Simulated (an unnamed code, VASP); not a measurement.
# Two plane-wave programs on Ag

File INCAR:

```
SYSTEM = Ag
PREC = Accurate
ENCUT = 520
EDIFF = 1E-7
ISMEAR = 0
SIGMA = 0.15
LREAL = .False.
LASPH = .True.
NELM = 80
ALGO = Fast
ISIF = 2
LWAVE = .False.
LCHARG = .False.
GGA = PS
NBANDS = 18
```

File KPOINTS:

```
regular mesh
0
Gamma
  24 24 14
  0 0 0
```

POSCAR

```
Ag
1.0
    3.0964276819      0.0000000000      0.0000000000
   -1.5482138409      2.6815850335      0.0000000000
    0.0000000000      0.0000000000      4.6907149289
Ag
2
Direct
    0.3333333333      0.6666666667      0.2500000000
    0.6666666667      0.3333333333      0.7500000000
```

Input for the unnamed code:

```yaml
crystal:
  lattice:
    - [3.0964276819, 0.0, 0.0]
    - [-1.5482138409, 2.6815850335, 0.0]
    - [0.0, 0.0, 4.6907149289]
  atoms:
    - { symbol: Ag, position: [0.3333333333, 0.6666666667, 0.25] }
    - { symbol: Ag, position: [0.6666666667, 0.3333333333, 0.75] }
basis:
  ecutwfc: 420
kpoints:
  mp_grid: { grid: [24, 24, 14] }
hamiltonian:
  xc: pbesol
scf:
  occupations: { method: gaussian, width: 0.15 }
output:
  forces: true
  stress: true
  eigenvalues: true
```

Change from the starting cell: strain +0.080 along x and y, +0.000 along z, atoms carried along.

Alike in both runs: task single point; functional PBEsol; k mesh 24 × 24 × 14; occupations gaussian, width 0.15 eV; no spin polarisation.

|  | VASP | unnamed code |
| --- | --- | --- |
| version | VASP 6.6.1 | unnamed code |
| potentials or method | VASP PAW PBE potentials, release 64 (Ag) | scalar-relativistic, plane waves, PAW |
| plane-wave cutoff (eV) | 520 | 420 |
| valence electrons in the cell | 22 | 38 |

```tsv
	VASP	unnamed code	unnamed code less VASP
gap on the k mesh at the Fermi level (eV)	none	none	-
pressure (GPa)	-11.2	-11.2	+0.05
traceless stress, the component that is largest in VASP (GPa)	2.29	2.31	+0.025
```

VASP's potentials were made for PBE, not for PBEsol. A gap of «none» marks a metal or a gap that the smearing closes. VASP's potentials hold 22 valence electrons a cell and the unnamed code's 38, so a difference there can come from the potentials and not from the codes.

Time and hardware:

|  | unnamed code | VASP |
| --- | --- | --- |
| wall time | 8.8 s | not given |
| run on | 2 threads | 1 core |
| processor | Arm Neoverse V1 | Intel Xeon 8259CL |
| launch command | `dft run input.yaml --threads 2 --pin off --max-ram 5120MiB --backend cpu --events-out ev --progress --plain --runs-dir out` | `mpirun -np 1 vasp_std > vasp.out` |

Each run was timed once on a host shared with other jobs, which can slow it. A run may also have computed things that aren't shown. The unnamed code was a development build.
